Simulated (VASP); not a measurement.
# Br (Fm-3m) in VASP: further runs

The runs below take Br through electric field gradients, with PBE.

Everything below comes from runs of VASP 6.6.1. Logs are shortened: lines on timing, memory, paths and dates and some standing lists are left out, and cuts for length are marked.

### Step 1. The cell of the first run

The structure is cubic, space group Fm-3m (No. 225). The conventional cell has a = 4.801 Å, b = 4.801 Å, c = 4.801 Å, α = 90.00°, β = 90.00°, γ = 90.00°. Within 4.5 Å of Br (site symmetry m-3m) lie 12 Br at 3.39 Å.

### Step 2. Electric field gradients, PBE (27.66 Å³/atom)

Contents of INCAR:

```
SYSTEM = Br
  ALGO = Normal
  EDIFF = 1E-8
  ENCUT = 520
  GGA = PE
  ISIF = 2
  ISMEAR = -1
  LASPH = .TRUE.
  LCHARG = .FALSE.
  LEFG = .TRUE.
  LREAL = .FALSE.
  LWAVE = .FALSE.
  NBANDS = 10
  NELM = 60
  PREC = Accurate
  SIGMA = 0.03
```

Contents of KPOINTS:

```
k-points
0
G
  16 16 16
  0 0 0
```

Contents of POSCAR:

```
Br
1.0
    0.0000000000      2.4003834514      2.4003834514
    2.4003834514      0.0000000000      2.4003834514
    2.4003834514      2.4003834514      0.0000000000
Br
1
Direct
    0.0000000000      0.0000000000      0.0000000000
```

Potentials or basis: VASP PAW PBE potentials, release 64 (Br).

Launch:

```console
cat potpaw_PBE.64/Br/POTCAR > POTCAR
mpirun -np 1 vasp_std > vasp.out
```

OUTCAR:

```text
SYSTEM = Br
   EDIFF = 1E-8
   ENCUT = 520
   GGA = PE
   ISIF = 2
   ISMEAR = -1
   LASPH = .TRUE.
   LREAL = .FALSE.
   NELM = 60
   PREC = Accurate

 ion  position               nearest neighbor table
   1  0.000  0.000  0.000-

  LATTYP: Found a face centered cubic cell.
 ALAT       =     4.8007669028

  Lattice vectors:

 A1 = (   0.0000000000,   2.4003834514,   2.4003834514)
 A2 = (   2.4003834514,   0.0000000000,   2.4003834514)
 A3 = (   2.4003834514,   2.4003834514,   0.0000000000)

Analysis of symmetry for initial positions (statically):
=====================================================================
 Subroutine PRICEL returns:
 Original cell was already a primitive cell.

 Routine SETGRP: Setting up the symmetry group for a
 face centered cubic supercell.

 Subroutine GETGRP returns: Found 48 space group operations
 (whereof 48 operations were pure point group operations)
 out of a pool of 48 trial point group operations.

The static configuration has the point symmetry O_h .

Analysis of symmetry for dynamics (positions and initial velocities):
=====================================================================
 Subroutine PRICEL returns:
 Original cell was already a primitive cell.

 Routine SETGRP: Setting up the symmetry group for a
 face centered cubic supercell.

 Subroutine GETGRP returns: Found 48 space group operations
 (whereof 48 operations were pure point group operations)
 out of a pool of 48 trial point group operations.

The dynamic configuration has the point symmetry O_h .

 Subroutine INISYM returns: Found 48 space group operations
 (whereof 48 operations are pure point group operations),
 and found     1 'primitive' translations

----------------------------------------------------------------------------------------

                                     Primitive cell

  volume of cell :      27.6613

  direct lattice vectors                    reciprocal lattice vectors
     0.000000000  2.400383451  2.400383451    -0.208300053  0.208300053  0.208300053
     2.400383451  0.000000000  2.400383451     0.208300053 -0.208300053  0.208300053
     2.400383451  2.400383451  0.000000000     0.208300053  0.208300053 -0.208300053

  length of vectors
     3.394654832  3.394654832  3.394654832     0.360786275  0.360786275  0.360786275

  position of ions in fractional coordinates (direct lattice)
     0.000000000  0.000000000  0.000000000

  ion indices of the primitive-cell ions
   primitive index   ion index
                 1           1

----------------------------------------------------------------------------------------

 KPOINTS: k-points

Automatic generation of k-mesh.
 Grid dimensions read from file:
 generate k-points for:   16   16   16

 Generating k-lattice:

  Cartesian coordinates                     Fractional coordinates (reciprocal lattice)
    -0.013018753  0.013018753  0.013018753     0.062500000  0.000000000  0.000000000
     0.013018753 -0.013018753  0.013018753     0.000000000  0.062500000  0.000000000
     0.013018753  0.013018753 -0.013018753     0.000000000  0.000000000  0.062500000

  Length of vectors
     0.022549142  0.022549142  0.022549142

  Shift w.r.t. Gamma in fractional coordinates (k-lattice)
     0.000000000  0.000000000  0.000000000

 Subroutine IBZKPT returns following result:
 ===========================================

 Found    145 irreducible k-points:

 Following reciprocal coordinates:
            Coordinates               Weight
  0.000000  0.000000  0.000000      1.000000
  0.062500  0.000000  0.000000      8.000000
  0.125000  0.000000  0.000000      8.000000
  0.187500  0.000000  0.000000      8.000000
  0.250000  0.000000  0.000000      8.000000
  0.312500  0.000000  0.000000      8.000000
[... 16 lines left out ...]
 -0.125000  0.062500  0.000000     24.000000
 -0.062500  0.062500  0.000000     12.000000
 [... further k-points ...]
   k-points           NKPTS =    145   k-points in BZ     NKDIM =    145   number of bands    NBANDS=     10
   number of dos      NEDOS =    301   number of ions     NIONS =      1
   total plane-waves  NPLWV =  21952
   dimension x,y,z NGX =    28 NGY =   28 NGZ =   28
   dimension x,y,z NGXF=    56 NGYF=   56 NGZF=   56
   ions per type =               1
   NGX,Y,Z   is equivalent  to a cutoff of  13.71, 13.71, 13.71 a.u.
   NGXF,Y,Z  is equivalent  to a cutoff of  27.42, 27.42, 27.42 a.u.
 SYSTEM =  Br
   PREC   = accura    normal or accurate (medium, high low for compatibility)
   ISTART =      0    job   : 0-new  1-cont  2-samecut
   ICHARG =      2    charge: 1-file 2-atom 10-const
   ISPIN  =      1    spin polarized calculation?
   LNONCOLLINEAR =      F non collinear calculations
   LSORBIT =      F    spin-orbit coupling
   LASPH  =      T    aspherical Exc in radial PAW
   ENCUT  =  520.0 eV  38.22 Ry    6.18 a.u.   6.31  6.31  6.31*2*pi/ulx,y,z
   NELM   =     60;   NELMIN=  2; NELMDL= -5     # of ELM steps
   EDIFF  = 0.1E-07   stopping-criterion for ELM
   LREAL  =      F    real-space projection
   EDIFFG = 0.1E-06   stopping-criterion for IOM
   NSW    =      0    number of steps for IOM
   IBRION =     -1    ionic relax: 0-MD 1-quasi-New 2-CG
   NFREE  =      0    steps in history (QN), initial steepest desc. (CG)
   ISIF   =      2    stress and relaxation
   ISYM   =      2    0-nonsym 1-usesym 2-fastsym
   POTIM  = 0.5000    time-step for ionic-motion
   TEBEG  =    0.0;   TEEND  =   0.0 temperature during run
   PSTRESS=    0.0 pullay stress
   NELECT =       7.0000    total number of electrons
   NUPDOWN=      -1.0000    fix difference up-down
   EMIN   =  10.00;   EMAX   =-10.00  energy-range for DOS
   EFERMI =   0.00;   METHOD = LEGACY
   ISMEAR =    -1;   SIGMA  =   0.03  broadening in eV -4-tet -1-fermi 0-gaus
   EFERMI_NEDOS =   21; number of points for ismear=-14 and -15
   IALGO  =     38    algorithm
   IMIX   =      4    mixing-type and parameters
     AMIX     =   0.40;   BMIX     =  1.00
     AMIX_MAG =   1.60;   BMIX_MAG =  1.00
  volume/ion in A,a.u.               =      27.66       186.67
  Fermi-wavevector in a.u.,A,eV,Ry     =   1.035500  1.956812 14.588994  1.072261
  Thomas-Fermi vector in A             =   2.169846
   LORBIT       =      0    0 simple, 1 ext, 2 COOP (PROOUT), +10 PAW based schemes
   GGA     = PE    functional components
   LHFCALC =     F    Hartree Fock is set to
   AEXX    =    0.0000 exact exchange contribution
   IVDW    =     0    specifies the selected vdW correction
   LEPSILON=     F    determine dielectric tensor
   LRPA    =     F    only Hartree local field effects (RPA)
 non-spin polarized calculation
  energy-cutoff  :      520.00
  volume of cell :       27.66
 maximum number of plane-waves:       757
 NGX is ok and might be reduce to    28
   NGX = 13   NGY = 13   NGZ = 13

 number of electron       7.0000001 magnetization

 Free energy of the ion-electron system (eV)
  ---------------------------------------------------
  ext. energy  EPLUGINS =         0.00000000
  ---------------------------------------------------
  free energy    TOTEN  =        -0.97502031 eV

  energy without entropy =       -0.96883815  energy(sigma->0) =       -0.97192923

 E-fermi :   1.0350     XC(G=0):  -9.0868

 val. band max:        1.0337751810   @ k =   0.3750   0.1250   0.0000
 cond. band min:       1.0372130030   @ k =   0.5000   0.1250   0.0000
 fundamental gap:      0.0034378220
 Fermi energy:         1.0350308280

 k-point     1 :       0.0000    0.0000    0.0000
  band No.  band energies     occupation
      1     -13.9456      2.00000
      2       1.8269      0.00000
      3       1.8269      0.00000
      4       1.8269      0.00000
      5       8.7769      0.00000
      6      13.5707      0.00000
      7      13.5707      0.00000
      8      13.5707      0.00000
      9      17.5826      0.00000
     10      17.5837      0.00000

 k-point     2 :       0.0625    0.0000    0.0000
  band No.  band energies     occupation
      1     -13.9075      2.00000
      2       1.5498      0.00000
      3       1.8016      0.00000
      4       1.8016      0.00000
      5       9.0301      0.00000
      6      13.3257      0.00000
      7      13.6599      0.00000
      8      13.6599      0.00000
      9      17.3102      0.00000
     10      17.3102      0.00000

 k-point     3 :       0.1250    0.0000    0.0000
  band No.  band energies     occupation
      1     -13.7963      2.00000
      2       0.8455      1.99639
      3       1.7309      0.00000
      4       1.7309      0.00000
      5       9.6029      0.00000
      6      12.9288      0.00000
      7      13.8742      0.00000
      8      13.8742      0.00000
      9      16.8092      0.00000
     10      16.8092      0.00000

 k-point     4 :       0.1875    0.0000    0.0000
  band No.  band energies     occupation
      1     -13.6219      2.00000
      2      -0.0597      2.00000
      3       1.6294      0.00000
      4       1.6294      0.00000
      5      10.0475      0.00000
      6      12.9215      0.00000
      7      14.0185      0.00000
      8      14.0185      0.00000
      9      16.5752      0.00000
     10      16.5752      0.00000

 k-point     5 :       0.2500    0.0000    0.0000
  band No.  band energies     occupation
      1     -13.4018      2.00000
      2      -0.9953      2.00000
      3       1.5154      0.00000
      4       1.5154      0.00000
      5      10.0534      0.00000
      6      13.5537      0.00000
      7      13.8743      0.00000
      8      13.8743      0.00000
      9      16.9362      0.00000
     10      16.9362      0.00000

 k-point     6 :       0.3125    0.0000    0.0000
  band No.  band energies     occupation
      1     -13.1633      2.00000
      2      -1.8477      2.00000
      3       1.4071      0.00001
      4       1.4071      0.00001
      5       9.8308      0.00000
      6      13.5504      0.00000
      7      13.5504      0.00000
      8      14.4646      0.00000
      9      17.8029      0.00000
     10      17.8031      0.00000
[... 183 lines left out ...]
 k-point    21 :      -0.2500    0.0625    0.0000
  band No.  band energies     occupation
      1     -13.2954      2.00000
      2      -1.2879      2.00000
      3       1.1978      0.00878
      4       1.5565      0.00000
      5      10.2234      0.00000
      6      13.5513      0.00000
      7      13.6313      0.00000
      8      13.8127      0.00000
      9      16.4252      0.00000
     10      18.2050      0.00000

 k-point    22 :      -0.1875    0.0625    0.0000
  band No.  band energies     occupation
      1     -13.5226      2.00000
      2      -0.4015      2.00000
      3       1.3313      0.00010
      4       1.6722      0.00000
      5      10.3207      0.00000
      6      12.7964      0.00000
      7      13.9730      0.00000
      8      14.0697      0.00000
      9      15.8636      0.00000
     10      17.4166      0.00000

 k-point    23 :      -0.1250    0.0625    0.0000
  band No.  band energies     occupation
      1     -13.7126      2.00000
      2       0.4796      2.00000
      3       1.4851      0.00000
      4       1.7620      0.00000
      5       9.9840      0.00000
      6      12.6342      0.00000
      7      13.9802      0.00000
      8      14.0866      0.00000
      9      16.0145      0.00000
     10      17.1471      0.00000

 k-point    24 :      -0.0625    0.0625    0.0000
  band No.  band energies     occupation
      1     -13.8450      2.00000
      2       1.1941      0.00991
      3       1.6519      0.00000
      4       1.8085      0.00000
      5       9.3996      0.00000
      6      12.9749      0.00000
      7      13.7530      0.00000
      8      13.8989      0.00000
      9      16.6330      0.00000
     10      17.3064      0.00000

 [... further k-points ...]
[... 5 lines left out ...]
  --------------------------------------------------------------------------------------
  -------------------------------------------------------------------------------------
  Total       -0.2106919     -0.2106919     -0.2106919     -0.0000000     -0.0000000      0.0000000
  in kB      -12.2035593    -12.2035593    -12.2035593     -0.0000000     -0.0000000      0.0000000
  external PRESSURE =     -12.2035593 kB  Pullay stress =       0.0000000 kB

 VOLUME and BASIS-vectors are now :
 -----------------------------------------------------------------------------
  energy-cutoff  :      520.00
  volume of cell :       27.66
      direct lattice vectors                 reciprocal lattice vectors
     0.000000000  2.400383451  2.400383451    -0.208300053  0.208300053  0.208300053
     2.400383451  0.000000000  2.400383451     0.208300053 -0.208300053  0.208300053
     2.400383451  2.400383451  0.000000000     0.208300053  0.208300053 -0.208300053

 POSITION                                       TOTAL-FORCE (eV/Angst)
 -----------------------------------------------------------------------------------
      0.00000      0.00000      0.00000         0.000000     -0.000000      0.000000
 -----------------------------------------------------------------------------------
    total drift:                                0.000000      0.000000      0.000000

  FREE ENERGIE OF THE ION-ELECTRON SYSTEM (eV)
  ---------------------------------------------------
  free  energy   TOTEN  =        -0.9750203092 eV

  energy  without entropy=       -0.9688381506  energy(sigma->0) =       -0.97192923

 Electric field gradients (V/A^2)
---------------------------------------------------------------------
 ion       V_xx      V_yy      V_zz      V_xy      V_xz      V_yz
---------------------------------------------------------------------
   1      -0.000     0.000     0.000    -0.000    -0.000    -0.000
---------------------------------------------------------------------

 Electric field gradients after diagonalization (V/A^2)
 (convention: |V_zz| > |V_xx| > |V_yy|)
----------------------------------------------------------------------
 ion       V_xx      V_yy      V_zz     asymmetry (V_yy - V_xx)/ V_zz
----------------------------------------------------------------------
   1       0.000     0.000    -0.001       0.000
----------------------------------------------------------------------

           NMR quadrupolar parameters

 Cq : quadrupolar parameter    Cq=e*Q*V_zz/h
 eta: asymmetry parameters     (V_yy - V_xx)/ V_zz
 Q  : nuclear electric quadrupole moment in mb (millibarn)
----------------------------------------------------------------------
 ion       Cq(MHz)       eta       Q (mb)
----------------------------------------------------------------------
   1      -0.000       0.000       1.000
----------------------------------------------------------------------
```

It took 55 s on 1 thread of Intel Xeon Platinum 8375C at 2.90GHz (Ice Lake), shared host; peak memory 0.18 GiB.

Results:

| Property | Result |
| --- | --- |
| Free energy | -0.9750 eV |
| Pressure | -1.2 GPa |
| Band gap on the k mesh | zero (an odd number of electrons rules out a gap without spin polarisation) |
| Largest electric field gradient by atom | under 0.05 V/Å² on every atom |

Levels at points of the mesh, in eV from the Fermi level:
| k point | band 2 | band 3 | band 4 | band 5 | band 6 | band 7 |
| --- | --- | --- | --- | --- | --- | --- |
| (0.00, 0.00, 0.00) | 0.79 | 0.79 | 0.79 | 7.74 | 12.54 | 12.54 |
| (0.50, 0.00, 0.00) | -4.17 | 0.21 | 0.21 | 8.36 | 11.93 | 11.93 |
| (0.50, 0.50, 0.00) | -3.71 | -0.98 | -0.98 | 6.81 | 8.01 | 17.99 |

Caveat: an odd number of electrons without spin polarisation forces a metal; a magnetic or distorted state may lie lower.

[end of part 1 of 2]
